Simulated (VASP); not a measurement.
HfO2:

```
Hf O
1.0
     3.60432    0.00000    0.00000
     0.00000    3.60432    0.00000
     0.00000    0.00000    5.26363
Hf O
2 4
Direct
  0.50000 0.50000 0.50000
  0.00000 0.00000 0.00000
  0.00000 0.50000 0.69328
  0.50000 0.00000 0.80672
  0.50000 0.00000 0.30672
  0.00000 0.50000 0.19328
```

```yaml
Program: VASP 6.6.1
Task: relaxation of cell and atoms
Functional: PBEsol
Potentials_or_basis: VASP PAW PBE potentials, release 64 (Hf_pv, O)
Cutoff: 600 eV
k_mesh: 6 × 6 × 4
Occupations: fermi-dirac, width 0.02 eV
Spin: no spin polarisation
```

At the start: pressure -10.6 GPa; volume 11.40 Å³/atom.

Problem. How do energy, volume and symmetry change on relaxing?

Solution. Over 11 steps the energy falls by 20.3 meV/atom and the volume is 10.78 Å³/atom (-5.4 %); space group P4_2/nmc (No. 137, to 0.1 Å) before and after.

The path:
| step | energy change (eV) | largest force (eV/Å) | pressure (GPa) | volume (Å³) |
| --- | --- | --- | --- | --- |
| 1 | 0.0000 | 0.0890 | -10.61 | 68.38 |
| 2 | 0.1577 | 0.6756 | 20.31 | 61.18 |
| 3 | -0.1017 | 0.1781 | -0.31 | 65.50 |
| 4 | -0.1017 | 0.1837 | -0.11 | 65.44 |
| 5 | -0.1082 | 0.1609 | -0.06 | 65.29 |
| 6 | -0.1161 | 0.1055 | 0.18 | 64.84 |
| 7 | -0.1204 | 0.0497 | -0.09 | 64.80 |
| 8 | -0.1215 | 0.0194 | -0.42 | 64.74 |
| 9 | -0.1217 | 0.0027 | -0.34 | 64.76 |
| 10 | -0.1217 | 0.0055 | 0.26 | 64.59 |
| 11 | -0.1218 | 0.0016 | 0.01 | 64.67 |

Final structure:
```yaml
crystal:
  lattice:
    - [3.55066, 0.00000, 0.00000]
    - [0.00000, 3.55066, 0.00000]
    - [0.00000, 0.00000, 5.12973]
  atoms:
    - { symbol: Hf, position: [0.50000, 0.50000, 0.50000] }
    - { symbol: Hf, position: [0.00000, 0.00000, 0.00000] }
    - { symbol: O, position: [0.00000, 0.50000, 0.70245] }
    - { symbol: O, position: [0.50000, 0.00000, 0.79755] }
    - { symbol: O, position: [0.50000, 0.00000, 0.29755] }
    - { symbol: O, position: [0.00000, 0.50000, 0.20245] }
```

Caveat: the PAW data sets were made with another functional, which shifts forces and pressure a little.

The PBEsol cell relaxation behind this (6 atoms in its input) took 7.5 min of wall time on one MPI rank of AMD EPYC 7R43 (Zen 3). Command: `mpirun -np 1 vasp_std > vasp.out`. The host was shared with other jobs, which can slow a run.
